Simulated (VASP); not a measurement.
GaBAs2, 4 atoms in the cell. Symmetry: P-4m2, No. 115, tetragonal system. Conventional cell: a = 3.662 Å, b = 3.662 Å, c = 5.355 Å, α = 90.00°, β = 90.00°, γ = 90.00°. Within 2.9 Å of B (site symmetry -4m2) lie 4 As at 2.16 Å. As (site symmetry 2mm) has 2 B at 2.16 Å and 2 Ga at 2.39 Å within 2.9 Å. Within 3.2 Å of Ga (site symmetry -4m2) lie 4 As at 2.39 Å. 

| Quantity | Value |
| --- | --- |
| Program | VASP 6.6.1 |
| Task | G0W0 quasiparticle levels |
| Functional | PBE |
| Potentials or basis | VASP PAW PBE potentials, release 64 (B_GW, As_GW, Ga_d_GW) |
| Cutoff | 500 eV |
| k mesh | 4 × 4 × 2 |
| Occupations | gaussian, width 0.01 eV |
| Spin | no spin polarisation |
| Dipole correction | no |
| GW scheme | G0W0 |
| GW iterations | 1 |
| Cutoff of the response function | 150 |
| Frequency points | 96 |
| Empty bands | 95 |
| Further INCAR settings | ALGO = EVGW0; EDIFF = 1e-08; NBANDS = 108 |

Potentials or basis: VASP PAW PBE potentials, release 64 (B_GW, As_GW, Ga_d_GW).

Run with:

```console
$ cat potpaw_PBE.64/B_GW/POTCAR potpaw_PBE.64/As_GW/POTCAR potpaw_PBE.64/Ga_d_GW/POTCAR > POTCAR
$ cp INCAR.step1 INCAR
$ mpirun -np 1 vasp_std > vasp.out
$ cp INCAR.step2 INCAR
$ mpirun -np 1 vasp_std > vasp.out
$ cp INCAR.step3 INCAR
$ mpirun -np 1 vasp_std > vasp.out
```

Hardware: 1 thread of Intel(R) Xeon(R) Platinum 8259CL CPU @ 2.50GHz (Skylake/Cascade Lake), with other jobs on the host.

Problem. Estimate the wall time of this run.

Solution. Wall time 11 min on 1 thread of Intel(R) Xeon(R) Platinum 8259CL CPU @ 2.50GHz (Skylake/Cascade Lake), with other jobs on the host, peak memory 1.2 GiB. Counts: k points 12.
